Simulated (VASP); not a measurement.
# SrGe12Pt4 (Im-3) in VASP: single point with PBE

Aim: the single point of SrGe12Pt4 with PBE.

All numbers are computed with VASP 6.6.1; they aren't measurements. Logs are shortened: lines on timing, memory, paths and dates and some standing lists are left out, and cuts for length are marked.

### 1 The cell of the first run

Symmetry: Im-3, No. 204, cubic system. The conventional cell has a = 8.651 Å, b = 8.651 Å, c = 8.651 Å, α = 90.00°, β = 90.00°, γ = 90.00°. Within 4.4 Å of Sr (site symmetry m-3) lie 12 Ge at 3.34 Å and 8 Pt at 3.75 Å. Ge (site symmetry m) has 2 Pt at 2.50 Å and 6 Ge at 2.50 to 3.27 Å and 1 Sr at 3.34 Å within 3.4 Å. Within 3.3 Å of Pt (site symmetry -3) lie 6 Ge at 2.50 Å.

### 2 Single point, PBE

INCAR

```
PREC = Accurate
ENCUT = 520
EDIFF = 1E-7
ISMEAR = -1
SIGMA = 0.05
LREAL = Auto
LASPH = True
NELM = 100
ALGO = Normal
ISIF = 2
LWAVE = False
LCHARG = False
GGA = PE
NBANDS = 123
```

KPOINTS

```
Automatic mesh
0
Gamma
  4 4 4
```

POSCAR

```
SrGe12Pt4
1.0
   -4.3254500000      4.3254500000      4.3254500000
    4.3254500000     -4.3254500000      4.3254500000
    4.3254500000      4.3254500000     -4.3254500000
Sr Ge Pt
1 12 4
Direct
    1.0000000000      1.0000000000      1.0000000000
    0.8496653475      0.4943743421      0.6447089945
    0.6447089945      0.1503346525      0.7950436470
    0.5056256579      0.3552910055      0.1503346525
    0.1503346525      0.7950436470      0.6447089945
    0.3552910055      0.1503346525      0.5056256579
    0.7950436470      0.6447089945      0.1503346525
    0.1503346525      0.5056256579      0.3552910055
    0.2049563530      0.3552910055      0.8496653475
    0.8496653475      0.2049563530      0.3552910055
    0.3552910055      0.8496653475      0.2049563530
    0.6447089945      0.8496653475      0.4943743421
    0.4943743421      0.6447089945      0.8496653475
    0.5000000000      0.5000000000      0.5000000000
    0.0000000000      0.5000000000      0.0000000000
    0.5000000000      0.0000000000      0.0000000000
    0.0000000000      0.0000000000      0.5000000000
```

Potentials or basis: VASP PAW PBE potentials, release 64 (Sr_sv, Ge_d, Pt).

Command:

```
> cat potpaw_PBE.64/Sr_sv/POTCAR potpaw_PBE.64/Ge_d/POTCAR potpaw_PBE.64/Pt/POTCAR > POTCAR
> mpirun -np 1 vasp_std > vasp.out
```

OUTCAR:

```text
PREC = Accurate
   ENCUT = 520
   EDIFF = 1E-7
   ISMEAR = -1
   LREAL = Auto
   LASPH = True
   NELM = 100
   ISIF = 2
   GGA = PE

 ion  position               nearest neighbor table
   1  0.000  0.000  0.000-   4 3.34   8 3.34   6 3.34  12 3.34   2 3.34  13 3.34   9 3.34  10 3.34
                            11 3.34   3 3.34   5 3.34   7 3.34  17 3.75  14 3.75  17 3.75  15 3.75
   2  0.850  0.494  0.645-  14 2.50  15 2.50  10 2.50   5 2.60   1 3.34
   3  0.645  0.150  0.795-  15 2.50  16 2.50   6 2.50  12 2.60   1 3.34
   4  0.506  0.355  0.150-  14 2.50  16 2.50   7 2.50   9 2.60   1 3.34
   5  0.150  0.795  0.645-  16 2.50  17 2.50   8 2.50   2 2.60   1 3.34
   6  0.355  0.150  0.506-  14 2.50  17 2.50   3 2.50  11 2.60   1 3.34
   7  0.795  0.645  0.150-  15 2.50  17 2.50   4 2.50  13 2.60   1 3.34
   8  0.150  0.506  0.355-  14 2.50  15 2.50   5 2.50  10 2.60   1 3.34
   9  0.205  0.355  0.850-  15 2.50  17 2.50  13 2.50   4 2.60   1 3.34
  10  0.850  0.205  0.355-  16 2.50  17 2.50   2 2.50   8 2.60   1 3.34
  11  0.355  0.850  0.205-  15 2.50  16 2.50  12 2.50   6 2.60   1 3.34
  12  0.645  0.850  0.494-  14 2.50  17 2.50  11 2.50   3 2.60   1 3.34
  13  0.494  0.645  0.850-  14 2.50  16 2.50   9 2.50   7 2.60   1 3.34
  14  0.500  0.500  0.500-   2 2.50   8 2.50   6 2.50   4 2.50  12 2.50  13 2.50   1 3.75   1 3.75

  15  0.000  0.500  0.000-   3 2.50   7 2.50   9 2.50  11 2.50   2 2.50   8 2.50   1 3.75   1 3.75

  16  0.500  0.000  0.000-   3 2.50   5 2.50  10 2.50  11 2.50   4 2.50  13 2.50   1 3.75   1 3.75

  17  0.000  0.000  0.500-   5 2.50   7 2.50   9 2.50  10 2.50   6 2.50  12 2.50   1 3.75   1 3.75

  LATTYP: Found a body centered cubic cell.
 ALAT       =     8.6509000000

  Lattice vectors:

 A1 = (  -4.3254500000,   4.3254500000,   4.3254500000)
 A2 = (   4.3254500000,  -4.3254500000,   4.3254500000)
 A3 = (   4.3254500000,   4.3254500000,  -4.3254500000)

Analysis of symmetry for initial positions (statically):
=====================================================================
 Subroutine PRICEL returns:
 Original cell was already a primitive cell.

 Routine SETGRP: Setting up the symmetry group for a
 body centered cubic supercell.

 Subroutine GETGRP returns: Found 24 space group operations
 (whereof 24 operations were pure point group operations)
 out of a pool of 48 trial point group operations.

The static configuration has the point symmetry T_h .

Analysis of symmetry for dynamics (positions and initial velocities):
=====================================================================
 Subroutine PRICEL returns:
 Original cell was already a primitive cell.

 Routine SETGRP: Setting up the symmetry group for a
 body centered cubic supercell.

 Subroutine GETGRP returns: Found 24 space group operations
 (whereof 24 operations were pure point group operations)
 out of a pool of 48 trial point group operations.

The dynamic configuration has the point symmetry T_h .

 Subroutine INISYM returns: Found 24 space group operations
 (whereof 24 operations are pure point group operations),
 and found     1 'primitive' translations

----------------------------------------------------------------------------------------

                                     Primitive cell

  volume of cell :     323.7083

  direct lattice vectors                    reciprocal lattice vectors
    -4.325450000  4.325450000  4.325450000     0.000000000  0.115594909  0.115594909
     4.325450000 -4.325450000  4.325450000     0.115594909  0.000000000  0.115594909
     4.325450000  4.325450000 -4.325450000     0.115594909  0.115594909  0.000000000

  length of vectors
     7.491899166  7.491899166  7.491899166     0.163475888  0.163475888  0.163475888

  position of ions in fractional coordinates (direct lattice)
     0.000000000  0.000000000  0.000000000
     0.849665348  0.494374342  0.644708995
     0.644708995  0.150334652  0.795043647
     0.505625658  0.355291005  0.150334652
     0.150334652  0.795043647  0.644708995
     0.355291005  0.150334652  0.505625658
[... 9 lines left out ...]
     0.500000000  0.000000000  0.000000000
     0.000000000  0.000000000  0.500000000

  ion indices of the primitive-cell ions
   primitive index   ion index
                 1           1
                 2           2
                 3           3
                 4           4
                 5           5
                 6           6
[... 9 lines left out ...]
                16          16
                17          17

----------------------------------------------------------------------------------------

 KPOINTS: Automatic mesh

Automatic generation of k-mesh.
 Grid dimensions read from file:
 generate k-points for:    4    4    4

 Generating k-lattice:

  Cartesian coordinates                     Fractional coordinates (reciprocal lattice)
     0.000000000  0.028898727  0.028898727     0.250000000  0.000000000  0.000000000
     0.028898727  0.000000000  0.028898727     0.000000000  0.250000000  0.000000000
     0.028898727  0.028898727  0.000000000     0.000000000  0.000000000  0.250000000

  Length of vectors
     0.040868972  0.040868972  0.040868972

  Shift w.r.t. Gamma in fractional coordinates (k-lattice)
     0.000000000  0.000000000  0.000000000

 Subroutine IBZKPT returns following result:
 ===========================================

 Found      8 irreducible k-points:

 Following reciprocal coordinates:
            Coordinates               Weight
  0.000000  0.000000  0.000000      1.000000
  0.250000  0.000000  0.000000     12.000000
  0.500000  0.000000  0.000000      6.000000
  0.250000  0.250000  0.000000     24.000000
  0.250000  0.250000  0.250000      2.000000
 -0.250000  0.250000  0.250000      6.000000
  0.500000  0.500000  0.250000     12.000000
  0.500000  0.500000  0.500000      1.000000
   k-points           NKPTS =      8   k-points in BZ     NKDIM =      8   number of bands    NBANDS=    123
   number of dos      NEDOS =    301   number of ions     NIONS =     17
   total plane-waves  NPLWV = 175616
   dimension x,y,z NGX =    56 NGY =   56 NGZ =   56
   dimension x,y,z NGXF=   112 NGYF=  112 NGZF=  112
   ions per type =               1  12   4
   NGX,Y,Z   is equivalent  to a cutoff of  12.43, 12.43, 12.43 a.u.
   NGXF,Y,Z  is equivalent  to a cutoff of  24.85, 24.85, 24.85 a.u.
 SYSTEM =  unknown system
   PREC   = accura    normal or accurate (medium, high low for compatibility)
   ISTART =      0    job   : 0-new  1-cont  2-samecut
   ICHARG =      2    charge: 1-file 2-atom 10-const
   ISPIN  =      1    spin polarized calculation?
   LNONCOLLINEAR =      F non collinear calculations
   LSORBIT =      F    spin-orbit coupling
   LASPH  =      T    aspherical Exc in radial PAW
   ENCUT  =  520.0 eV  38.22 Ry    6.18 a.u.  13.93 13.93 13.93*2*pi/ulx,y,z
   NELM   =    100;   NELMIN=  2; NELMDL= -5     # of ELM steps
   EDIFF  = 0.1E-06   stopping-criterion for ELM
   LREAL  =      T    real-space projection
   EDIFFG = 0.1E-05   stopping-criterion for IOM
   NSW    =      0    number of steps for IOM
   IBRION =     -1    ionic relax: 0-MD 1-quasi-New 2-CG
   NFREE  =      0    steps in history (QN), initial steepest desc. (CG)
   ISIF   =      2    stress and relaxation
   ISYM   =      2    0-nonsym 1-usesym 2-fastsym
   POTIM  = 0.5000    time-step for ionic-motion
   TEBEG  =    0.0;   TEEND  =   0.0 temperature during run
   PSTRESS=    0.0 pullay stress
   NELECT =     218.0000    total number of electrons
   NUPDOWN=      -1.0000    fix difference up-down
   EMIN   =  10.00;   EMAX   =-10.00  energy-range for DOS
   EFERMI =   0.00;   METHOD = LEGACY
   ISMEAR =    -1;   SIGMA  =   0.05  broadening in eV -4-tet -1-fermi 0-gaus
   EFERMI_NEDOS =   21; number of points for ismear=-14 and -15
   IALGO  =     38    algorithm
   IMIX   =      4    mixing-type and parameters
     AMIX     =   0.40;   BMIX     =  1.00
     AMIX_MAG =   1.60;   BMIX_MAG =  1.00
  volume/ion in A,a.u.               =      19.04       128.50
  Fermi-wavevector in a.u.,A,eV,Ry     =   1.434969  2.711697 28.016227  2.059135
  Thomas-Fermi vector in A             =   2.554319
   LORBIT       =      0    0 simple, 1 ext, 2 COOP (PROOUT), +10 PAW based schemes
   GGA     = PE    functional components
   LHFCALC =     F    Hartree Fock is set to
   AEXX    =    0.0000 exact exchange contribution
   IVDW    =     0    specifies the selected vdW correction
   LEPSILON=     F    determine dielectric tensor
   LRPA    =     F    only Hartree local field effects (RPA)
 non-spin polarized calculation
  energy-cutoff  :      520.00
  volume of cell :      323.71
 maximum number of plane-waves:      8758
   NGX = 27   NGY = 27   NGZ = 27

 number of electron     218.0000074 magnetization

 Free energy of the ion-electron system (eV)
  ---------------------------------------------------
  ext. energy  EPLUGINS =         0.00000000
  ---------------------------------------------------
  free energy    TOTEN  =       -86.17686201 eV

  energy without entropy =      -86.08454748  energy(sigma->0) =      -86.13070475

 E-fermi :   6.6832     XC(G=0): -11.2770

 val. band max:        6.6687292314   @ k =   0.5000   0.5000   0.2500
 cond. band min:       6.7104585054   @ k =   0.0000   0.0000   0.0000
 fundamental gap:      0.0417292739
 Fermi energy:         6.6831689857

 k-point     1 :       0.0000    0.0000    0.0000
  band No.  band energies     occupation
      1     -28.5962      2.00000
      2     -17.7244      2.00000
      3     -17.7244      2.00000
      4     -17.7163      2.00000
      5     -17.6557      2.00000
      6     -17.6557      2.00000
[... 113 lines left out ...]
    120      10.0229      0.00000
    121      10.1029      0.00000

 k-point     2 :       0.2500    0.0000    0.0000
  band No.  band energies     occupation
      1     -28.5962      2.00000
      2     -17.7245      2.00000
      3     -17.7231      2.00000
      4     -17.7170      2.00000
      5     -17.6573      2.00000
      6     -17.6567      2.00000
[... 741 lines left out ...]
      4     -17.7171      2.00000
      5     -17.6603      2.00000
      6     -17.6603      2.00000
[... 113 lines left out ...]
    120      10.9860      0.00000
    121      10.9946      0.00000
 [bands above 121 left out]

------------------------ aborting loop because EDIFF is reached ----------------------------------------

  FORCE on cell =-STRESS in cart. coord.  units (eV):
  Direction    XX          YY          ZZ          XY          YZ          ZX
  --------------------------------------------------------------------------------------
  -------------------------------------------------------------------------------------
  Total        8.8533721      8.8533721      8.8533721     -0.0000000      0.0000000      0.0000000
  in kB       43.8192983     43.8192983     43.8192983     -0.0000000      0.0000000      0.0000000
  external PRESSURE =      43.8192983 kB  Pullay stress =       0.0000000 kB

 VOLUME and BASIS-vectors are now :
 -----------------------------------------------------------------------------
  energy-cutoff  :      520.00
  volume of cell :      323.71
      direct lattice vectors                 reciprocal lattice vectors
    -4.325450000  4.325450000  4.325450000     0.000000000  0.115594909  0.115594909
     4.325450000 -4.325450000  4.325450000     0.115594909  0.000000000  0.115594909
     4.325450000  4.325450000 -4.325450000     0.115594909  0.115594909  0.000000000

 POSITION                                       TOTAL-FORCE (eV/Angst)
 -----------------------------------------------------------------------------------
      0.00000      0.00000      0.00000         0.000000      0.000000      0.000000
      1.25186      4.32545      3.02492         0.016840      0.000000      0.010221
      1.30053      5.57731      0.00000        -0.010221      0.016840      0.000000
      0.00000      1.30053      3.07359        -0.000000     -0.010221     -0.016840
      5.57731      0.00000      1.30053         0.016840      0.000000     -0.010221
      1.30053      3.07359      0.00000        -0.010221     -0.016840     -0.000000
[... 9 lines left out ...]
     -2.16273      2.16273      2.16273         0.000000      0.000000      0.000000
      2.16273      2.16273     -2.16273        -0.000000      0.000000      0.000000
 -----------------------------------------------------------------------------------
    total drift:                                0.000000      0.000000     -0.000000

  FREE ENERGIE OF THE ION-ELECTRON SYSTEM (eV)
  ---------------------------------------------------
  free  energy   TOTEN  =       -86.1768620071 eV

  energy  without entropy=      -86.0845474839  energy(sigma->0) =      -86.13070475
```

Wall time 8 min (1 thread of Intel Xeon 6975P-C (Granite Rapids), shared host); peak memory 0.54 GiB.

What came out:

```yaml
Free_energy: -86.1769 eV
Pressure: 4.4 GPa
Largest_force: 0.020 eV/Å
Band_gap_on_the_k_mesh: zero (bands 109 and 110 overlap by 0.54 eV)
```

Forces on the atoms (eV/Å):
```
Sr   0.000  0.000  0.000
Ge   0.017  0.000  0.010
Ge  -0.010  0.017  0.000
Ge   0.000 -0.010 -0.017
Ge   0.017  0.000 -0.010
Ge  -0.010 -0.017  0.000
Ge   0.000 -0.010  0.017
Ge  -0.017  0.000 -0.010
Ge   0.000  0.010 -0.017
Ge  -0.017  0.000  0.010
Ge   0.010 -0.017  0.000
Ge   0.010  0.017  0.000
Ge   0.000  0.010  0.017
Pt   0.000  0.000  0.000
Pt   0.000  0.000  0.000
Pt   0.000  0.000  0.000
Pt   0.000  0.000  0.000
```

Caveat: the cell stands under pressure; spin-orbit coupling is left out, which moves the levels of the heavy elements.

The gap in the log of VASP goes by the Fermi energy; the results here count the filled bands.